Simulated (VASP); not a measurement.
# BeTe (F-43m) in VASP: G0W0 quasiparticle levels with PBE

Aim: the G0W0 quasiparticle levels of BeTe with PBE.

All numbers are computed with VASP 6.6.1; they aren't measurements. Logs are shortened: lines on timing, memory, paths and dates and some standing lists are left out, and cuts for length are marked.

## (1) The cell of the first run

The structure is cubic, space group F-43m (No. 216). The conventional cell has a = 5.601 Å, b = 5.601 Å, c = 5.601 Å, α = 90.00°, β = 90.00°, γ = 90.00°. Within 3.2 Å of Be (site symmetry -43m) lie 4 Te at 2.43 Å. Te (site symmetry -43m) has 4 Be at 2.43 Å within 3.2 Å.

## (2) G0W0 quasiparticle levels, PBE

The input, POSCAR:

```
BeTe
1.0
    0.0000000000      2.8003373911      2.8003373911
    2.8003373911      0.0000000000      2.8003373911
    2.8003373911      2.8003373911      0.0000000000
Be Te
1 1
Direct
    0.0000000000      0.0000000000      0.0000000000
    0.2500000000      0.2500000000      0.2500000000
```

The input, INCAR.step1:

```
SYSTEM = BeTe
PREC = Accurate ; ENCUT = 500
EDIFF = 1E-8 ; ISMEAR = 0
SIGMA = 0.01 ; LREAL = .FALSE.
LASPH = .TRUE. ; NELM = 60
ALGO = Normal ; LWAVE = .TRUE.
LCHARG = .FALSE. ; GGA = PE
```

The input, INCAR.step2:

```
SYSTEM = BeTe
PREC = Accurate ; ENCUT = 500
EDIFF = 1E-8 ; ISMEAR = 0
SIGMA = 0.01 ; LREAL = .FALSE.
LASPH = .TRUE. ; NELM = 1
ALGO = Exact ; LWAVE = .TRUE.
LCHARG = .FALSE. ; GGA = PE
NBANDS = 187 ; LOPTICS = .TRUE.
ISTART = 1
```

The input, INCAR.step3:

```
SYSTEM = BeTe
PREC = Accurate ; ENCUT = 500
EDIFF = 1E-8 ; ISMEAR = 0
SIGMA = 0.01 ; LREAL = .FALSE.
LASPH = .TRUE. ; ALGO = EVGW0
LWAVE = .FALSE. ; LCHARG = .FALSE.
GGA = PE ; NELMGW = 1
NBANDS = 187 ; ENCUTGW = 150.0
NOMEGA = 96 ; PRECFOCK = Fast
ISTART = 1 ; NBANDSGW = 12
OMEGAMAX = 20
```

The input, KPOINTS:

```
regular mesh
0
G
  4 4 4
  0 0 0
```

Potentials or basis: VASP PAW PBE potentials, release 64 (Be_GW, Te_GW).

Command:

```sh
> cat potpaw_PBE.64/Be_GW/POTCAR potpaw_PBE.64/Te_GW/POTCAR > POTCAR
> cp INCAR.step1 INCAR
> mpirun -np 1 vasp_std > vasp.out
> cp INCAR.step2 INCAR
> mpirun -np 1 vasp_std > vasp.out
> cp INCAR.step3 INCAR
> mpirun -np 1 vasp_std > vasp.out
```

OUTCAR:

```text
SYSTEM = BeTe
   PREC = Accurate
   ENCUT = 500
   EDIFF = 1E-8
   ISMEAR = 0
   LREAL = .FALSE.
   LASPH = .TRUE.
   GGA = PE
   NELMGW = 1
   ENCUTGW = 150.0
   PRECFOCK = Fast
   ISTART = 1

 ion  position               nearest neighbor table
   1  0.000  0.000  0.000-   2 2.43   2 2.43   2 2.43   2 2.43
   2  0.250  0.250  0.250-   1 2.43   1 2.43   1 2.43   1 2.43

  LATTYP: Found a face centered cubic cell.
 ALAT       =     5.6006747822

  Lattice vectors:

 A1 = (   0.0000000000,   2.8003373911,   2.8003373911)
 A2 = (   2.8003373911,   0.0000000000,   2.8003373911)
 A3 = (   2.8003373911,   2.8003373911,   0.0000000000)

Analysis of symmetry for initial positions (statically):
=====================================================================
 Subroutine PRICEL returns:
 Original cell was already a primitive cell.

 Routine SETGRP: Setting up the symmetry group for a
 face centered cubic supercell.

 Subroutine GETGRP returns: Found 24 space group operations
 (whereof 24 operations were pure point group operations)
 out of a pool of 48 trial point group operations.

The static configuration has the point symmetry T_d .

Analysis of symmetry for dynamics (positions and initial velocities):
=====================================================================
 Subroutine PRICEL returns:
 Original cell was already a primitive cell.

 Routine SETGRP: Setting up the symmetry group for a
 face centered cubic supercell.

 Subroutine GETGRP returns: Found 24 space group operations
 (whereof 24 operations were pure point group operations)
 out of a pool of 48 trial point group operations.

The dynamic configuration has the point symmetry T_d .

 Subroutine INISYM returns: Found 24 space group operations
 (whereof 24 operations are pure point group operations),
 and found     1 'primitive' translations

----------------------------------------------------------------------------------------

                                     Primitive cell

  volume of cell :      43.9199

  direct lattice vectors                    reciprocal lattice vectors
     0.000000000  2.800337391  2.800337391    -0.178549914  0.178549914  0.178549914
     2.800337391  0.000000000  2.800337391     0.178549914 -0.178549914  0.178549914
     2.800337391  2.800337391  0.000000000     0.178549914  0.178549914 -0.178549914

  length of vectors
     3.960275118  3.960275118  3.960275118     0.309257523  0.309257523  0.309257523

  position of ions in fractional coordinates (direct lattice)
     0.000000000  0.000000000  0.000000000
     0.250000000  0.250000000  0.250000000

  ion indices of the primitive-cell ions
   primitive index   ion index
                 1           1
                 2           2

----------------------------------------------------------------------------------------

 KPOINTS: regular mesh

Automatic generation of k-mesh.
 Grid dimensions read from file:
 generate k-points for:    4    4    4

 Generating k-lattice:

  Cartesian coordinates                     Fractional coordinates (reciprocal lattice)
    -0.044637478  0.044637478  0.044637478     0.250000000  0.000000000  0.000000000
     0.044637478 -0.044637478  0.044637478     0.000000000  0.250000000  0.000000000
     0.044637478  0.044637478 -0.044637478     0.000000000  0.000000000  0.250000000

  Length of vectors
     0.077314381  0.077314381  0.077314381

  Shift w.r.t. Gamma in fractional coordinates (k-lattice)
     0.000000000  0.000000000  0.000000000

 Subroutine IBZKPT returns following result:
 ===========================================

 Found      8 irreducible k-points:

 Following reciprocal coordinates:
            Coordinates               Weight
  0.000000  0.000000  0.000000      1.000000
  0.250000  0.000000  0.000000      8.000000
  0.500000  0.000000  0.000000      4.000000
  0.250000  0.250000  0.000000      6.000000
  0.500000  0.250000  0.000000     24.000000
 -0.250000  0.250000  0.000000     12.000000
  0.500000  0.500000  0.000000      3.000000
 -0.250000  0.500000  0.250000      6.000000
   k-points           NKPTS =      8   k-points in BZ     NKDIM =     64   number of bands    NBANDS=    187
   number of dos      NEDOS =    301   number of ions     NIONS =      2
   total plane-waves  NPLWV =  27000
   dimension x,y,z NGX =    30 NGY =   30 NGZ =   30
   dimension x,y,z NGXF=    60 NGYF=   60 NGZF=   60
   ions per type =               1   1
   NGX,Y,Z   is equivalent  to a cutoff of  12.59, 12.59, 12.59 a.u.
   NGXF,Y,Z  is equivalent  to a cutoff of  25.19, 25.19, 25.19 a.u.
 SYSTEM =  BeTe
   PREC   = accura    normal or accurate (medium, high low for compatibility)
   ISTART =      1    job   : 0-new  1-cont  2-samecut
   ICHARG =      0    charge: 1-file 2-atom 10-const
   ISPIN  =      1    spin polarized calculation?
   LNONCOLLINEAR =      F non collinear calculations
   LSORBIT =      F    spin-orbit coupling
   LASPH  =      T    aspherical Exc in radial PAW
   ENCUT  =  500.0 eV  36.75 Ry    6.06 a.u.   7.22  7.22  7.22*2*pi/ulx,y,z
   NELM   =     60;   NELMIN=  2; NELMDL=  0     # of ELM steps
   EDIFF  = 0.1E-07   stopping-criterion for ELM
   LREAL  =      F    real-space projection
   EDIFFG = 0.1E-06   stopping-criterion for IOM
   NSW    =      0    number of steps for IOM
   IBRION =     -1    ionic relax: 0-MD 1-quasi-New 2-CG
   NFREE  =      0    steps in history (QN), initial steepest desc. (CG)
   ISIF   =      0    stress and relaxation
   ISYM   =      3    0-nonsym 1-usesym 2-fastsym
   POTIM  = 0.5000    time-step for ionic-motion
   TEBEG  =    0.0;   TEEND  =   0.0 temperature during run
   PSTRESS=    0.0 pullay stress
   NELECT =       8.0000    total number of electrons
   NUPDOWN=      -1.0000    fix difference up-down
   EMIN   =  10.00;   EMAX   =-10.00  energy-range for DOS
   EFERMI =   0.00;   METHOD = LEGACY
   ISMEAR =     0;   SIGMA  =   0.01  broadening in eV -4-tet -1-fermi 0-gaus
   EFERMI_NEDOS =   21; number of points for ismear=-14 and -15
   IALGO  =     38    algorithm
   IMIX   =      4    mixing-type and parameters
     AMIX     =   0.40;   BMIX     =  1.00
     AMIX_MAG =   1.60;   BMIX_MAG =  1.00
  volume/ion in A,a.u.               =      21.96       148.19
  Fermi-wavevector in a.u.,A,eV,Ry     =   0.928007  1.753678 11.717290  0.861197
  Thomas-Fermi vector in A             =   2.054137
   LORBIT       =      0    0 simple, 1 ext, 2 COOP (PROOUT), +10 PAW based schemes
   GGA     = PE    functional components
   LHFCALC =     T    Hartree Fock is set to
   PRECFOCK=fast      Normal, Fast or Accurate (Low or Medium for compatibility)
   ENCUT4O =  -1.0   cutoff for four orbital integrals eV
   NKREDX  =     1    reduce k-point grid by
   NKREDY  =     1    reduce k-point grid by
   NKREDZ  =     1    reduce k-point grid by
   AEXX    =    1.0000 exact exchange contribution
   HFSCREEN=    0.0000 screening length (either q_TF or 0.3 A-1)
   HFSCREENC=   0.0000 screening length for correlation (either q_TF or 0.3 A-1)
   ENCUTFOCK=  -1.0 apply spherical cutoff to Coloumb kernel
   IVDW    =     0    specifies the selected vdW correction
   LEPSILON=     F    determine dielectric tensor
   LRPA    =     F    only Hartree local field effects (RPA)
   LRPAFORCE           =     F    calculate RPA forces
   ENCUTGW             = 150.0    cutoff for response function in eV
   ENCUTGWSOFT         = 120.0    soft cutoff for Coulomb kernel in GW response function in eV
   ENCUTLF             =  -1.0    cutoff for local field effects
   NELMGW              =     1    number of iterations in solving QP/BSE equation
   NELMHF              =     1    number of iterations in the inner HF iteration
   NKREDLFX            =     1    NKREDLFY  =   1   NKREDLFZ  =   1
 non-spin polarized calculation
 Gauss-broadening in eV      SIGMA  =   0.01
  energy-cutoff  :      500.00
  volume of cell :       43.92
 maximum number of plane-waves:      1139
 NGX is ok and might be reduce to    30
   NGX = 15   NGY = 15   NGZ = 15
 maximum number of plane-waves:       200

 QP shifts <psi_nk| G(iteration)W_0 |psi_nk>: iteration 1
 for sc-GW calculations column KS-energies equals QP-energies in previous step
 and V_xc(KS)=  KS-energies - (<T + V_ion + V_H > + <T+V_H+V_ion>^1  + <V_x>^1)

 k-point   1 :       0.0000    0.0000    0.0000
  band No.  KS-energies  QP-energies   sigma(KS)   V_xc(KS)     V^pw_x(r,r')   Z            occupation Imag(sigma)

      1      -7.3657      -8.2565     -12.0114     -10.7875     -17.6634       0.7279       2.0000       1.1310
      2       5.0436       4.2842     -12.0871     -11.1200     -13.0059       0.7852       2.0000       0.0241
      3       5.0436       4.2842     -12.0871     -11.1200     -13.0059       0.7852       2.0000       0.0241
      4       5.0436       4.2842     -12.0871     -11.1200     -13.0059       0.7852       2.0000       0.0241
      5       8.6342       8.9070      -9.0431      -9.3955      -4.8271       0.7741       0.0000      -0.0632
      6       8.6342       8.9070      -9.0431      -9.3955      -4.8271       0.7741       0.0000      -0.0632
      7       8.6342       8.9070      -9.0431      -9.3955      -4.8271       0.7741       0.0000      -0.0632
      8       8.9843       9.4114      -9.1277      -9.6794      -4.6516       0.7742       0.0000      -0.0612
      9      13.3785      13.3724      -7.9626      -7.9544      -2.4732       0.7446       0.0000      -0.1783
     10      15.5089      15.6715      -9.0657      -9.2801      -3.7981       0.7585       0.0000      -0.2198
     11      15.5089      15.6715      -9.0657      -9.2801      -3.7981       0.7585       0.0000      -0.2198
     12      16.3582      16.4409      -7.7727      -7.8826      -2.1453       0.7523       0.0000      -0.2791

 k-point   2 :       0.2500    0.0000    0.0000
  band No.  KS-energies  QP-energies   sigma(KS)   V_xc(KS)     V^pw_x(r,r')   Z            occupation Imag(sigma)

      1      -6.7951      -7.5885     -12.0450     -10.9469     -17.5421       0.7226       2.0000       1.0390
      2       1.6613       0.8035     -11.3037     -10.1612     -13.2289       0.7508       2.0000       0.0562
      3       4.3485       3.5774     -11.8518     -10.8637     -12.9223       0.7804       2.0000       0.0263
      4       4.3485       3.5774     -11.8518     -10.8637     -12.9223       0.7804       2.0000       0.0263
      5       8.3922       8.6572      -9.0545      -9.3956      -4.8240       0.7769       0.0000      -0.0603
      6       9.5309       9.8011      -9.1407      -9.4926      -4.7019       0.7680       0.0000      -0.0721
      7       9.5309       9.8011      -9.1407      -9.4926      -4.7019       0.7680       0.0000      -0.0721
      8      12.1648      12.4470      -9.2885      -9.6672      -4.0675       0.7451       0.0000      -0.1341
      9      14.1267      14.1529      -7.8522      -7.8867      -2.4264       0.7587       0.0000      -0.2133
     10      14.1845      14.2858      -8.5161      -8.6486      -3.3956       0.7646       0.0000      -0.1906
     11      14.1845      14.2858      -8.5161      -8.6486      -3.3956       0.7646       0.0000      -0.1906
     12      16.7601      16.8412      -8.3202      -8.4283      -2.4379       0.7504       0.0000      -0.3815
[... 68 lines left out ...]
      1      -5.4658      -6.1191     -12.4038     -11.4981     -17.3527       0.7213       2.0000       0.7851
      2      -0.1700      -1.1039     -11.2130      -9.9130     -14.0895       0.7184       2.0000       0.1257
      3       2.3304       1.4755     -11.4422     -10.3166     -13.2041       0.7595       2.0000       0.0469
      4       2.3304       1.4755     -11.4422     -10.3166     -13.2041       0.7595       2.0000       0.0469
      5       6.9676       7.0203      -8.0386      -8.1049      -4.1851       0.7946       0.0000      -0.0549
      6       7.6788       7.7304      -8.6073      -8.6730      -4.6701       0.7850       0.0000      -0.0579
      7      14.8828      15.2120      -9.7964     -10.2556      -3.5368       0.7169       0.0000      -0.3125
      8      14.8828      15.2120      -9.7964     -10.2556      -3.5368       0.7169       0.0000      -0.3125
      9      16.6926      17.0153      -8.9543      -9.3956      -2.5534       0.7312       0.0000      -0.4448
     10      18.2214      18.3353      -9.6734      -9.8265      -3.3166       0.7438       0.0000      -0.5811
     11      18.7592      18.8744      -9.1387      -9.2889      -3.2152       0.7677       0.0000      -0.5361
     12      18.7592      18.8744      -9.1387      -9.2889      -3.2152       0.7677       0.0000      -0.5361

 k-point   8 :      -0.2500    0.5000    0.2500
  band No.  KS-energies  QP-energies   sigma(KS)   V_xc(KS)     V^pw_x(r,r')   Z            occupation Imag(sigma)

      1      -5.4298      -6.0697     -12.4422     -11.5379     -17.3754       0.7076       2.0000       0.7606
      2       0.3756      -0.5556     -11.4164     -10.1311     -14.0804       0.7245       2.0000       0.1015
      3       1.2544       0.3650     -11.0041      -9.8175     -13.0623       0.7495       2.0000       0.0625
      4       1.7480       0.8953     -10.9494      -9.8200     -12.7569       0.7550       2.0000       0.0511
      5      10.3470      10.3693      -8.7008      -8.7294      -4.3656       0.7781       0.0000      -0.0771
      6      10.5911      10.7480      -8.5468      -8.7512      -3.8769       0.7677       0.0000      -0.0834
      7      10.6340      11.0046      -8.8664      -9.3591      -3.8289       0.7523       0.0000      -0.0952
      8      11.3028      11.5524      -9.6038      -9.9359      -4.6544       0.7519       0.0000      -0.1106
      9      16.1363      16.4187      -9.4278      -9.8135      -3.2305       0.7322       0.0000      -0.3718
     10      16.9085      17.0480      -9.7318      -9.9218      -3.5274       0.7346       0.0000      -0.4659
     11      18.1339      18.3644      -8.9613      -9.2700      -2.7589       0.7469       0.0000      -0.4923
     12      19.0756      19.2896      -9.1470      -9.4257      -2.9124       0.7680       0.0000      -0.6601
```

Wall time 2.6 min (1 thread of Intel Xeon 6975P-C (Granite Rapids), shared host); peak memory 0.5 GiB.

What came out:

| Item | Value |
| --- | --- |
| Quasiparticle gap | 2.74 eV |
| Least direct quasiparticle gap | 4.62 eV |
| Band gap of the starting levels on the mesh | 1.92 eV |
| Least direct gap of the starting levels on the mesh | 3.59 eV |

Caveat: the k points lie up to 0.49 Å⁻¹ apart; bands, screening cutoff and mesh are small and nothing is extrapolated, so the quasiparticle values aren't converged; spin-orbit coupling is left out, which moves the levels of the heavy elements.
